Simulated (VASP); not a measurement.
# SnGeH in VASP: a series of runs, part 2 of 2

VASP 6.6.1. Earlier steps stand in the parts before.

### 4 Single point, PBE+D3(BJ), collinear spin

The input, INCAR:

```
SYSTEM = SnGeH
PREC     = Accurate       ! precision mode
ENCUT    = 410            ! plane-wave cutoff, eV
EDIFF    = 1E-6           ! SCF threshold, eV
ISMEAR   = 0              ! smearing method
SIGMA    = 0.05           ! smearing width, eV
LREAL    = .False.        ! projectors in reciprocal space
LASPH    = .True.         ! aspherical terms in the spheres
NELM     = 200            ! most SCF steps
ALGO     = Normal         ! electronic algorithm
ISIF     = 2              ! what is computed and relaxed
LWAVE    = .False.        ! write WAVECAR
LCHARG   = .False.        ! write CHGCAR
ISPIN    = 2              ! spin polarisation
MAGMOM   = 0 0 1          ! initial moments
LORBIT   = 11             ! projections on sites
LDIPOL   = .True.       
IDIPOL   = 3            
DIPOL    = 0.5 0.5 0.311
GGA      = PE             ! functional
IVDW     = 12             ! dispersion correction
NBANDS   = 26             ! bands
GGA_COMPAT= .False.      
NELMDL   = -8
```

The input, KPOINTS:

```
Automatic mesh
0
Gamma
  6 6 1
  0 0 0
```

The input, POSCAR:

```
SnGeH
1.0
    4.3384065700      0.0000000000      0.0000000000
   -2.1692032850      3.7571703016      0.0000000000
    0.0000000000      0.0000000000     18.0770936880
Ge Sn H
1 1 1
Direct
    0.3333333333      0.6666666667      0.2642622631
    0.6666666667      0.3333333333      0.2212745073
    0.3333333333      1.1111111111      0.4468137316
```

Started as:

```console
cat potpaw_PBE.64/Ge_d/POTCAR potpaw_PBE.64/Sn_d/POTCAR potpaw_PBE.64/H/POTCAR > POTCAR
mpirun -np 1 vasp_std > vasp.out
```

It took 8.5 min on 1 thread of Oxide Virtual Turin-like, shared host; peak memory 0.47 GiB.

It converged, with:

- Free energy: -8.8328 eV
- Largest force: 0.041 eV/Å
- Band gap on the k mesh: 0.18 eV
- Net moment: 1.00 μB per cell
- Site moments: Ge +0.00; Sn +0.01; H +0.38 μB
- Valence electrons inside the program's atomic spheres: Ge 12.29; Sn 12.28; H 0.38
- Dispersion energy per atom: -0.115 eV

Forces on the atoms (eV/Å):
```
Ge  -0.002 -0.002  0.041
Sn   0.003  0.004 -0.003
H   -0.001 -0.002 -0.037
```

Levels at points of the mesh, in eV from the valence-band top:
Spin up:
| k point | band 12 | band 13 | band 14 | band 15 | band 16 | band 17 | band 18 | band 19 |
| --- | --- | --- | --- | --- | --- | --- | --- | --- |
| (0.00, 0.00, 0.00) | -3.51 | -2.95 | -0.18 | -0.18 | 0.51 | 2.39 | 3.73 | 3.74 |
| (0.50, 0.00, 0.00) | -6.53 | -2.95 | -1.57 | -0.94 | 0.74 | 1.75 | 4.70 | 5.31 |
| (0.00, 0.50, 0.00) | -6.53 | -2.94 | -1.57 | -0.98 | 0.75 | 1.72 | 4.77 | 5.52 |
| (0.50, 0.50, 0.00) | -6.53 | -2.94 | -1.57 | -0.96 | 0.73 | 1.72 | 4.88 | 5.39 |
Spin down:
| k point | band 10 | band 11 | band 12 | band 13 | band 14 | band 15 | band 16 | band 17 | band 18 | band 19 |
| --- | --- | --- | --- | --- | --- | --- | --- | --- | --- | --- |
| (0.00, 0.00, 0.00) | -21.10 | -10.14 | -3.25 | -0.18 | -0.18 | 0.41 | 1.89 | 3.19 | 3.74 | 3.74 |
| (0.50, 0.00, 0.00) | -21.08 | -8.42 | -6.52 | -1.57 | -0.99 | 0.71 | 1.68 | 3.95 | 5.09 | 5.77 |
| (0.00, 0.50, 0.00) | -21.08 | -8.42 | -6.52 | -1.57 | -0.98 | 0.69 | 1.72 | 3.80 | 5.07 | 6.23 |
| (0.50, 0.50, 0.00) | -21.08 | -8.42 | -6.52 | -1.57 | -0.99 | 0.71 | 1.72 | 3.72 | 5.18 | 6.27 |

Caveat: spin-orbit coupling is left out, which moves the levels of the heavy elements.

### 5 Single point, PBE+D3(BJ), collinear spin

The input, INCAR:

```
SYSTEM = SnGeH
  PREC = Accurate
  ENCUT = 410
  EDIFF = 1E-6
  ISMEAR = 0
  SIGMA = 0.05
  LREAL = .False.
  LASPH = .True.
  NELM = 200
  ALGO = Normal
  ISIF = 2
  LWAVE = .False.
  LCHARG = .True.
  ISPIN = 2
  MAGMOM = 0 0 1
  LORBIT = 11
  LDIPOL = .True.
  IDIPOL = 3
  DIPOL = 0.5 0.5 0.311
  GGA = PE
  IVDW = 12
  LELF = .True.
  LVHAR = .True.
  LVACPOTAV = .True.
  NBANDS = 26
  GGA_COMPAT = .False.
  NELMDL = -8
```

The input, KPOINTS:

```
regular mesh
0
Gamma
  6 6 1
  0 0 0
```

POSCAR, as its differences from that of step 4:

```diff
@@ -10,2 +10,2 @@
     0.6666666667      0.3333333333      0.2212745073
-    0.3333333333      1.1111111111      0.4468137316
+    0.3333333333      1.3333333333      0.4468137316
```

Potentials or basis: VASP PAW PBE potentials, release 64 (Ge_d, Sn_d, H).

Started as:

```console
cat potpaw_PBE.64/Ge_d/POTCAR potpaw_PBE.64/Sn_d/POTCAR potpaw_PBE.64/H/POTCAR > POTCAR
mpirun -np 1 vasp_std > vasp.out
```

OUTCAR:

```text
SYSTEM = SnGeH
   PREC = Accurate
   ENCUT = 410
   EDIFF = 1E-6
   ISMEAR = 0
   LREAL = .False.
   LASPH = .True.
   NELM = 200
   ISIF = 2
   ISPIN = 2
   LORBIT = 11
   GGA = PE
   IVDW = 12
   NELMDL = -8
 IVDW          = 12

 ion  position               nearest neighbor table
   1  0.333  0.667  0.264-   2 2.62   2 2.62   2 2.62
   2  0.667  0.333  0.221-   1 2.62   1 2.62   1 2.62
   3  0.333  0.333  0.447-

  LATTYP: Found a hexagonal cell.
 ALAT       =     4.3384065700
 C/A-ratio  =     4.1667587849
[... 1383 lines left out ...]
  energy-cutoff  :      410.00
  volume of cell :      294.66
      direct lattice vectors                 reciprocal lattice vectors
     4.338406570  0.000000000  0.000000000     0.230499374  0.133078876  0.000000000
    -2.169203285  3.757170302  0.000000000     0.000000000  0.266157752  0.000000000
     0.000000000  0.000000000 18.077093688     0.000000000  0.000000000  0.055318627

 POSITION                                       TOTAL-FORCE (eV/Angst)
 -----------------------------------------------------------------------------------
     -0.00000      2.50478      4.77709        -0.005306      0.001356      0.047425
      2.16920      1.25239      4.00000         0.008654     -0.004660     -0.004864
      0.72307      1.25239      8.07709        -0.003348      0.003305     -0.042560
 -----------------------------------------------------------------------------------
    total drift:                                0.000007     -0.000010     -0.000157

  FREE ENERGIE OF THE ION-ELECTRON SYSTEM (eV)
  ---------------------------------------------------
  free  energy   TOTEN  =        -8.8341195815 eV

  energy  without entropy=       -8.8339748386  energy(sigma->0) =       -8.83404721

 vacuum level on the upper side and lower side of the slab         2.055         1.703

 total charge

# of ion       s       p       d       tot
------------------------------------------
    1        1.197   1.103   9.988  12.288
    2        1.205   1.106   9.970  12.281
    3        0.380   0.000   0.000   0.380
--------------------------------------------------
tot          2.781   2.210  19.958  24.949

 magnetization (x)

# of ion       s       p       d       tot
------------------------------------------
    1        0.002  -0.003   0.000  -0.000
    2        0.001   0.010  -0.000   0.011
    3        0.378   0.000   0.000   0.378
--------------------------------------------------
tot          0.381   0.007   0.000   0.389
```

Wall time 7.9 min (1 thread of Oxide Virtual Turin-like, shared host); peak memory 0.48 GiB.

What came out:

| Quantity | Value |
| --- | --- |
| Free energy | -8.8341 eV |
| Largest force | 0.048 eV/Å |
| Band gap on the k mesh | 0.16 eV |
| Net moment | 1.00 μB per cell |
| Site moments | Ge -0.00; Sn +0.01; H +0.38 μB |
| Valence electrons inside the program's atomic spheres | Ge 12.29; Sn 12.28; H 0.38 |
| Dispersion energy per atom | -0.115 eV |

Forces on the atoms (eV/Å):
```
Ge  -0.005  0.001  0.047
Sn   0.009 -0.005 -0.005
H   -0.003  0.003 -0.043
```

Caveat: spin-orbit coupling is left out, which moves the levels of the heavy elements.

### 6 Summary

```tsv
cell	gap on the mesh (eV)	moment (μB)	largest force (eV/Å)
as given, atomic positions A	0.19	1.00	0.04
as given, atomic positions B	0.15	1.00	0.05
as given, atomic positions C	0.18	1.00	0.04
as given, atomic positions D	0.16	1.00	0.05
```

Alike in all rows: task single point; level PBE+D3(BJ); potentials or basis VASP PAW PBE potentials, release 64 (Ge_d, Sn_d, H); spin collinear; k mesh 6 × 6 × 1; cutoff (eV) 410; smearing gaussian 0.05 eV.

Caveats: spin-orbit coupling is left out, which moves the levels of the heavy elements.

Total energies depend on the potentials used, so only differences within one code and one set of settings carry meaning.
